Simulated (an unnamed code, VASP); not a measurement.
## MoSeS: VASP beside the unnamed code

The input INCAR:

```
SYSTEM = MoSeS
  PREC = Accurate
  ENCUT = 400
  EDIFF = 1E-6
  ISMEAR = 0
  SIGMA = 0.04
  LREAL = .FALSE.
  LASPH = .TRUE.
  NELM = 120
  ALGO = Normal
  ISIF = 2
  LWAVE = .FALSE.
  LCHARG = .FALSE.
  LDIPOL = .TRUE.
  IDIPOL = 3
  DIPOL = 0.5 0.5 0.624
  GGA = PS
  IVDW = 13
  NBANDS = 20
  GGA_COMPAT = .FALSE.
  NELMDL = -8
```

Contents of KPOINTS:

```
regular mesh
0
G
  12 12 1
  0 0 0
```

Contents of POSCAR:

```
MoSeS
1.0
    3.2176700534      0.0000000000      0.0000000000
   -1.6088350267      2.7865840072      0.0000000000
    0.0000000000      0.0000000000     24.7600000000
S Mo Se
1 1 1
Direct
    0.3333333333      0.6666666667      0.5603764661
    0.0000000000      0.0000000000      0.6215798202
    0.3333333333      0.6666666667      0.6898015551
```

Input for the unnamed code:

```yaml
crystal:
  lattice:
    - [3.2176700534, 0.0, 0.0]
    - [-1.6088350267, 2.7865840072, 0.0]
    - [0.0, 0.0, 24.76]
  atoms:
    - { symbol: S, position: [0.3333333333, 0.6666666667, 0.5603764661] }
    - { symbol: Mo, position: [0.0, 0.0, 0.6215798202] }
    - { symbol: Se, position: [0.3333333333, 0.6666666667, 0.6898015551] }
basis:
  ecutwfc: 420
kpoints:
  mp_grid: { grid: [12, 12, 1] }
hamiltonian:
  xc: pbesol
  dispersion: d4
  pseudopotentials: { kind: paw, paw: { folder: soft_1 } }
scf:
  occupations: { method: gaussian, width: 0.04 }
  n_extra_bands: 7
  max_iter: 160
output:
  forces: true
  eigenvalues: true
  write_density: true
  write_potential: true
  elf: true
  volumetric_format: npy
efield:
  axis: 3
  dipole_correction: true
```

Alike in both runs: task single point; functional PBEsol; dispersion D4; k mesh 12 × 12 × 1; occupations gaussian, width 0.04 eV; no spin polarisation.

|  | VASP | unnamed code |
| --- | --- | --- |
| version | VASP 6.6.1 | unnamed code |
| potentials or method | VASP PAW PBE potentials, release 64 (S, Mo_sv, Se), cutoff 400 eV | scalar-relativistic, plane waves, PAW |
| valence electrons in the cell | 26 | 36 |

```tsv
	VASP	unnamed code	unnamed code less VASP
gap on the k mesh at the Fermi level (eV)	1.65	1.64	-0.004
least direct gap on the mesh (eV)	1.65	1.64	-0.002
rms of the force components (eV/Å)	0.021	0.011	-0.0100
```

VASP's potentials were made for PBE, not for PBEsol, and the unnamed code warns of the same on its side. Atom by atom the forces differ by 0.021 eV/Å (rms over components). VASP's potentials hold 26 valence electrons a cell and the unnamed code's 36, so a difference there can come from the potentials and not from the codes. The unnamed code's warnings: xc potential rough in thin density.

How long it took:

|  | VASP | unnamed code |
| --- | --- | --- |
| wall time | not given | 9.4 s |
| run on | 1 core | 2 threads |
| processor | Intel Xeon 8259CL | Arm Neoverse V2 |
| launch command | `mpirun -np 1 vasp_std > vasp.out` | `dft run input.yaml --threads 2 --pin off --max-ram 5120MiB --backend cpu --events-out ev --progress --plain --runs-dir out` |

Each time is that of a single run on a host shared with other jobs, which can slow it. A time includes anything else that the run computed. The unnamed code was a development build.
